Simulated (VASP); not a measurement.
HfB2, 3 atoms in the cell. It takes space group P6/mmm (No. 191, hexagonal). Conventional cell: a = 3.103 Å, b = 3.103 Å, c = 3.422 Å, α = 90.00°, β = 90.00°, γ = 120.00°. Hf (site symmetry 6/mmm) has 12 B at 2.48 Å and 8 Hf at 3.10 to 3.42 Å within 3.5 Å. B (site symmetry -6m2) has 3 B at 1.79 Å and 6 Hf at 2.48 Å within 2.5 Å. 

| Item | Value |
| --- | --- |
| Program | VASP 6.6.1 |
| Task | single point |
| Functional | LDA |
| Potentials or basis | VASP PAW LDA potentials, release 64 (Hf_pv, B) |
| Cutoff | 500 eV |
| k mesh | 12 × 12 × 10 |
| Occupations | fermi-dirac, width 0.15 eV |
| Spin | no spin polarisation |
| Dipole correction | no |
| Further INCAR settings | ALGO = Normal; EDIFF = 1e-06; NBANDS = 15 |

Potentials or basis: VASP PAW LDA potentials, release 64 (Hf_pv, B).

Run with:

```sh
$ cat potpaw_LDA.64/Hf_pv/POTCAR potpaw_LDA.64/B/POTCAR > POTCAR
$ mpirun -np 1 vasp_std > vasp.out
```

Hardware: 1 thread of Intel Xeon 8481C, with other jobs on the host.

Estimate the wall time of this run.

It took 43 s on 1 thread of Intel Xeon 8481C (shared host), peak memory 0.17 GiB. Counts: scf iterations 13, k points 114.
